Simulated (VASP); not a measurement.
# ZnCO in VASP: notebook

ZnCO is run at these levels: PBE+D3(BJ); tasks: single point.

Everything below comes from runs of VASP 6.6.1. Logs are shortened: lines on timing, memory, paths and dates and some standing lists are left out, and cuts for length are marked.

**1. The cell of the first run**

The cell holds a slab with vacuum, 3 atoms: a = 3.272 Å, b = 3.272 Å, c = 17.000 Å, α = 90.00°, β = 90.00°, γ = 120.00°.

**2. Single point, PBE+D3(BJ), collinear spin**

File INCAR:

```
SYSTEM = ZnCO
PREC = Accurate
ENCUT = 520
EDIFF = 1E-6
ISMEAR = 0
SIGMA = 0.05
LREAL = .FALSE.
LASPH = .TRUE.
NELM = 200
ALGO = Normal
ISIF = 2
LWAVE = .FALSE.
LCHARG = .FALSE.
ISPIN = 2
MAGMOM = 0 0 2
LORBIT = 11
LDIPOL = .TRUE.
IDIPOL = 3
DIPOL = 0.5 0.5 0.285
GGA = PE
IVDW = 12
NBANDS = 22
GGA_COMPAT = .FALSE.
NELMDL = -8
```

File KPOINTS:

```
Automatic mesh
0
G
  9 9 1
  0 0 0
```

File POSCAR:

```
ZnCO
1.0
    3.2718507662      0.0000000000      0.0000000000
   -1.6359253831      2.8335058809      0.0000000000
    0.0000000000      0.0000000000     17.0000000000
Zn O C
1 1 1
Direct
    0.3333333333      0.6666666667      0.2352941176
    0.6666666667      0.3333333333      0.2352941176
    0.5000000000      0.6666666667      0.3841176471
```

Potentials or basis: VASP PAW PBE potentials, release 64 (Zn, O, C).

On the command line:

```
$ cat potpaw_PBE.64/Zn/POTCAR potpaw_PBE.64/O/POTCAR potpaw_PBE.64/C/POTCAR > POTCAR
$ mpirun -np 1 vasp_std > vasp.out
```

OUTCAR:

```text
SYSTEM = ZnCO
   PREC = Accurate
   ENCUT = 520
   EDIFF = 1E-6
   ISMEAR = 0
   LREAL = .FALSE.
   LASPH = .TRUE.
   NELM = 200
   ISIF = 2
   ISPIN = 2
   LORBIT = 11
   GGA = PE
   IVDW = 12
   NELMDL = -8
 IVDW          = 12

 ion  position               nearest neighbor table
   1  0.333  0.667  0.235-   2 1.89   2 1.89   2 1.89
   2  0.667  0.333  0.235-   1 1.89   1 1.89   1 1.89
   3  0.500  0.667  0.384-

  LATTYP: Found a hexagonal cell.
 ALAT       =     3.2718507662
 C/A-ratio  =     5.1958360007

  Lattice vectors:

 A1 = (   3.2718507662,   0.0000000000,   0.0000000000)
 A2 = (  -1.6359253831,   2.8335058809,   0.0000000000)
 A3 = (   0.0000000000,   0.0000000000,  17.0000000000)

Analysis of symmetry for initial positions (statically):
=====================================================================
 Subroutine PRICEL returns:
 Original cell was already a primitive cell.

 Routine SETGRP: Setting up the symmetry group for a
 hexagonal supercell.

 Subroutine GETGRP returns: Found  1 space group operations
 (whereof  1 operations were pure point group operations)
 out of a pool of 24 trial point group operations.

The static configuration has the point symmetry C_1 .

Analysis of symmetry for dynamics (positions and initial velocities):
=====================================================================
 Subroutine PRICEL returns:
 Original cell was already a primitive cell.

 Routine SETGRP: Setting up the symmetry group for a
 hexagonal supercell.

 Subroutine GETGRP returns: Found  1 space group operations
 (whereof  1 operations were pure point group operations)
 out of a pool of 24 trial point group operations.

The dynamic configuration has the point symmetry C_1 .

Analysis of structural, dynamic, and magnetic symmetry:
=====================================================================
 Subroutine PRICEL returns:
 Original cell was already a primitive cell.

 Routine SETGRP: Setting up the symmetry group for a
 hexagonal supercell.

 Subroutine GETGRP returns: Found  1 space group operations
 (whereof  1 operations were pure point group operations)
 out of a pool of 24 trial point group operations.

The overall configuration has the point symmetry C_1 .

 Subroutine INISYM returns: Found  1 space group operations
 (whereof  1 operations are pure point group operations),
 and found     1 'primitive' translations

----------------------------------------------------------------------------------------

                                     Primitive cell

  volume of cell :     157.6037

  direct lattice vectors                    reciprocal lattice vectors
     3.271850766  0.000000000  0.000000000     0.305637412  0.176459842  0.000000000
    -1.635925383  2.833505881  0.000000000     0.000000000  0.352919684  0.000000000
     0.000000000  0.000000000 17.000000000     0.000000000  0.000000000  0.058823529

  length of vectors
     3.271850766  3.271850766 17.000000000     0.352919684  0.352919684  0.058823529

  position of ions in fractional coordinates (direct lattice)
     0.333333333  0.666666667  0.235294118
     0.666666667  0.333333333  0.235294118
     0.500000000  0.666666667  0.384117647

  ion indices of the primitive-cell ions
   primitive index   ion index
                 1           1
                 2           2
                 3           3

----------------------------------------------------------------------------------------

 KPOINTS: Automatic mesh

Automatic generation of k-mesh.
 Grid dimensions read from file:
 generate k-points for:    9    9    1

 Generating k-lattice:

  Cartesian coordinates                     Fractional coordinates (reciprocal lattice)
     0.033959712  0.019606649  0.000000000     0.111111111  0.000000000  0.000000000
     0.000000000  0.039213298  0.000000000     0.000000000  0.111111111  0.000000000
     0.000000000  0.000000000  0.058823529     0.000000000  0.000000000  1.000000000

  Length of vectors
     0.039213298  0.039213298  0.058823529

  Shift w.r.t. Gamma in fractional coordinates (k-lattice)
     0.000000000  0.000000000  0.000000000

 Subroutine IBZKPT returns following result:
 ===========================================

 Found     41 irreducible k-points:

 Following reciprocal coordinates:
            Coordinates               Weight
  0.000000  0.000000  0.000000      1.000000
  0.111111 -0.000000  0.000000      2.000000
  0.000000  0.111111  0.000000      2.000000
 -0.111111  0.111111  0.000000      2.000000
  0.222222 -0.000000  0.000000      2.000000
  0.000000  0.222222  0.000000      2.000000
[... 16 lines left out ...]
  0.333333  0.111111  0.000000      2.000000
 -0.111111  0.444444  0.000000      2.000000
 [... further k-points ...]
   k-points           NKPTS =     41   k-points in BZ     NKDIM =     41   number of bands    NBANDS=     22
   number of dos      NEDOS =    301   number of ions     NIONS =      3
   total plane-waves  NPLWV =  72576
   dimension x,y,z NGX =    24 NGY =   24 NGZ =  126
   dimension x,y,z NGXF=    48 NGYF=   48 NGZF=  252
   ions per type =               1   1   1
   NGX,Y,Z   is equivalent  to a cutoff of  12.19, 12.19, 12.32 a.u.
   NGXF,Y,Z  is equivalent  to a cutoff of  24.39, 24.39, 24.64 a.u.
 SYSTEM =  ZnCO
   PREC   = accura    normal or accurate (medium, high low for compatibility)
   ISTART =      0    job   : 0-new  1-cont  2-samecut
   ICHARG =      2    charge: 1-file 2-atom 10-const
   ISPIN  =      2    spin polarized calculation?
   LNONCOLLINEAR =      F non collinear calculations
   LSORBIT =      F    spin-orbit coupling
   LASPH  =      T    aspherical Exc in radial PAW
   ENCUT  =  520.0 eV  38.22 Ry    6.18 a.u.   6.08  6.08 31.61*2*pi/ulx,y,z
   NELM   =    200;   NELMIN=  2; NELMDL= -8     # of ELM steps
   EDIFF  = 0.1E-05   stopping-criterion for ELM
   LREAL  =      F    real-space projection
   EDIFFG = 0.1E-04   stopping-criterion for IOM
   NSW    =      0    number of steps for IOM
   IBRION =     -1    ionic relax: 0-MD 1-quasi-New 2-CG
   NFREE  =      0    steps in history (QN), initial steepest desc. (CG)
   ISIF   =      2    stress and relaxation
   ISYM   =      2    0-nonsym 1-usesym 2-fastsym
   POTIM  = 0.5000    time-step for ionic-motion
   TEBEG  =    0.0;   TEEND  =   0.0 temperature during run
   PSTRESS=    0.0 pullay stress
   NELECT =      22.0000    total number of electrons
   NUPDOWN=      -1.0000    fix difference up-down
   EMIN   =  10.00;   EMAX   =-10.00  energy-range for DOS
   EFERMI =   0.00;   METHOD = LEGACY
   ISMEAR =     0;   SIGMA  =   0.05  broadening in eV -4-tet -1-fermi 0-gaus
   EFERMI_NEDOS =   21; number of points for ismear=-14 and -15
   IALGO  =     38    algorithm
   IMIX   =      4    mixing-type and parameters
     AMIX     =   0.40;   BMIX     =  1.00
     AMIX_MAG =   1.60;   BMIX_MAG =  1.00
  volume/ion in A,a.u.               =      52.53       354.52
  Fermi-wavevector in a.u.,A,eV,Ry     =   0.849233  1.604818  9.812478  0.721197
  Thomas-Fermi vector in A             =   1.965022
   LORBIT       =     11    0 simple, 1 ext, 2 COOP (PROOUT), +10 PAW based schemes
   GGA     = PE    functional components
   LHFCALC =     F    Hartree Fock is set to
   AEXX    =    0.0000 exact exchange contribution
   IVDW    =    12    specifies the selected vdW correction
   LEPSILON=     F    determine dielectric tensor
   LRPA    =     F    only Hartree local field effects (RPA)
 spin polarized calculation
 Gauss-broadening in eV      SIGMA  =   0.05
  energy-cutoff  :      520.00
  volume of cell :      157.60
 maximum number of plane-waves:      4302
   NGX = 13   NGY = 13   NGZ = 63

 dipolmoment           0.000000      0.000000     -0.019234 electrons x Angstroem

 number of electron      22.0000017 magnetization       2.0016902

 dipolmoment           0.000000      0.000000      0.058158 electrons x Angstroem

 Free energy of the ion-electron system (eV)
  ---------------------------------------------------
  ext. energy  EPLUGINS =         0.00000000
  ---------------------------------------------------
  free energy    TOTEN  =       -10.52710142 eV

  energy without entropy =      -10.52568403  energy(sigma->0) =      -10.52639273

 E-fermi :  -3.9696     XC(G=0):  -3.3759

 val. band max:       -3.9754795719   @ k =   0.2222   0.3333   0.0000
 cond. band min:      -3.9446260891   @ k =   0.3333   0.2222   0.0000
 fundamental gap:      0.0308534828
 Fermi energy:        -3.9696220828

 spin component 1

 k-point     1 :       0.0000    0.0000    0.0000
  band No.  band energies     occupation
      1     -21.7192      1.00000
      2     -13.9143      1.00000
      3     -10.2542      1.00000
      4     -10.2499      1.00000
      5      -8.8664      1.00000
      6      -8.7902      1.00000
[... 574 lines left out ...]
      6      -8.8499      1.00000
[... 14 lines left out ...]
     21       7.4081      0.00000
     22       7.8562      0.00000

 [... further k-points ...]

 spin component 2

 k-point     1 :       0.0000    0.0000    0.0000
  band No.  band energies     occupation
      1     -21.5676      1.00000
      2     -11.6156      1.00000
      3     -10.2095      1.00000
      4     -10.2054      1.00000
      5      -8.7742      1.00000
      6      -8.7728      1.00000
[... 574 lines left out ...]
      6      -8.8260      1.00000
[... 14 lines left out ...]
     21       7.7499      0.00000
     22       8.5345      0.00000

 [... further k-points ...]

------------------------ aborting loop because EDIFF is reached ----------------------------------------

 vacuum level on the upper side and lower side of the slab       (xc-potential included)         0.466        -0.555

 Edisp (eV)   -0.32987

 E8    (eV) :    -0.1225

  FORCE on cell =-STRESS in cart. coord.  units (eV):
  Direction    XX          YY          ZZ          XY          YZ          ZX
  --------------------------------------------------------------------------------------
  -------------------------------------------------------------------------------------
  Total      -0.42886    -0.44339    -0.46951    -0.19997    -0.02335    -0.16021
  in kB      -4.35972    -4.50744    -4.77299    -2.03287    -0.23738    -1.62865
  external pressure =       -4.55 kB  Pullay stress =        0.00 kB

 VOLUME and BASIS-vectors are now :
 -----------------------------------------------------------------------------
  energy-cutoff  :      520.00
  volume of cell :      157.60
      direct lattice vectors                 reciprocal lattice vectors
     3.271850766  0.000000000  0.000000000     0.305637412  0.176459842  0.000000000
    -1.635925383  2.833505881  0.000000000     0.000000000  0.352919684  0.000000000
     0.000000000  0.000000000 17.000000000     0.000000000  0.000000000  0.058823529

 POSITION                                       TOTAL-FORCE (eV/Angst)
 -----------------------------------------------------------------------------------
     -0.00000      1.88900      4.00000         0.001494      0.015635      0.559375
      1.63593      0.94450      4.00000         0.061733     -0.006287     -0.386918
      0.54531      1.88900      6.53000        -0.063227     -0.009348     -0.172456
 -----------------------------------------------------------------------------------
    total drift:                               -0.000014      0.000006     -0.001624

  FREE ENERGIE OF THE ION-ELECTRON SYSTEM (eV)
  ---------------------------------------------------
  free  energy   TOTEN  =       -10.8569747645 eV

  energy  without entropy=      -10.8555573789  energy(sigma->0) =      -10.85626607

 vacuum level on the upper side and lower side of the slab         2.221         1.077

 total charge

# of ion       s       p       d       tot
------------------------------------------
    1        0.497   0.498   9.879  10.874
    2        1.550   3.444   0.000   4.994
    3        1.047   0.939   0.000   1.986
--------------------------------------------------
tot          3.093   4.881   9.879  17.854

 magnetization (x)

# of ion       s       p       d       tot
------------------------------------------
    1       -0.004   0.009   0.023   0.027
    2        0.005   0.088   0.000   0.093
    3        0.041   0.878   0.000   0.919
--------------------------------------------------
tot          0.042   0.975   0.023   1.039
```

Wall time 14 min (1 thread of Intel Xeon 8259CL, shared host); peak memory 0.47 GiB.

Results:

```yaml
Free_energy: -10.8570 eV
Largest_force: 0.560 eV/Å
Band_gap_on_the_k_mesh: zero (filled and empty bands overlap)
Net_moment: 2.00 μB per cell
Site_moments: Zn +0.03; O +0.09; C +0.92 μB
Valence_electrons_inside_the_program's_atomic_spheres: Zn 10.87; O 4.99; C 1.99
Dispersion_energy_per_atom: -0.110 eV
```

Forces on the atoms (eV/Å):
```
Zn   0.001  0.016  0.559
O    0.062 -0.006 -0.387
C   -0.063 -0.009 -0.172
```

Levels at points of the mesh, in eV from the Fermi level:
Spin up:
| k point | band 8 | band 9 | band 10 | band 11 | band 12 | band 13 | band 14 | band 15 | band 16 | band 17 |
| --- | --- | --- | --- | --- | --- | --- | --- | --- | --- | --- |
| (0.00, 0.00, 0.00) | -3.01 | -0.89 | -0.17 | -0.15 | 0.94 | 1.05 | 2.44 | 4.96 | 5.62 | 6.48 |
Spin down:
```
           k point  band 6  band 7  band 8  band 9  band 10  band 11  band 12  band 13  band 14  band 15
(0.00, 0.00, 0.00)   -4.80   -4.75   -2.55   -0.07    -0.06     0.81     2.97     3.28     3.38     5.06
```

**3. Single point, PBE+D3(BJ), collinear spin**

File INCAR:

```
PREC = Accurate
ENCUT = 520
EDIFF = 1E-6
ISMEAR = 0
SIGMA = 0.05
LREAL = False
LASPH = True
NELM = 200
ALGO = Normal
ISIF = 2
LWAVE = False
LCHARG = False
ISPIN = 2
MAGMOM = 0 0 2
LORBIT = 11
LDIPOL = True
IDIPOL = 3
DIPOL = 0.5 0.5 0.308
GGA = PE
IVDW = 12
NBANDS = 22
GGA_COMPAT = False
NELMDL = -8
```

File KPOINTS:

```
Automatic mesh
0
Gamma
  9 9 1
```

POSCAR: that of step 2 with these lines changed.

```diff
@@ -10,2 +10,2 @@
     0.6666666667      0.3333333333      0.2352941176
-    0.5000000000      0.6666666667      0.3841176471
+    0.5000000000      0.6666666667      0.4547058824
```

Potentials or basis: VASP PAW PBE potentials, release 64 (Zn, O, C).

On the command line:

```
$ cat potpaw_PBE.64/Zn/POTCAR potpaw_PBE.64/O/POTCAR potpaw_PBE.64/C/POTCAR > POTCAR
$ mpirun -np 1 vasp_std > vasp.out
```

It took 11 min on 1 thread of Intel Xeon 8259CL, shared host; peak memory 0.48 GiB.

Results (log left out):

- Free energy: -10.6918 eV
- Largest force: 0.178 eV/Å
- Band gap on the k mesh: zero (filled and empty bands overlap)
- Net moment: 2.03 μB per cell
- Site moments: Zn +0.00; O +0.01; C +0.97 μB
- Valence electrons inside the program's atomic spheres: Zn 10.86; O 5.00; C 1.98
- Dispersion energy per atom: -0.089 eV

Forces on the atoms (eV/Å):
```
Zn   0.004  0.000  0.178
O    0.004 -0.002 -0.096
C   -0.008  0.002 -0.082
```

Levels at points of the mesh, in eV from the Fermi level:
Spin up:
| k point | band 9 | band 10 | band 11 | band 12 | band 13 | band 14 | band 15 | band 16 |
| --- | --- | --- | --- | --- | --- | --- | --- | --- |
| (0.00, 0.00, 0.00) | -1.09 | 0.00 | 0.00 | 1.04 | 1.04 | 1.90 | 4.85 | 5.54 |
Spin down:
```
           k point  band 8  band 9  band 10  band 11  band 12  band 13
(0.00, 0.00, 0.00)   -2.50    0.01     0.02     1.25     2.26     3.44
```

The gap in the log of VASP goes by the Fermi energy; the results here count the filled bands.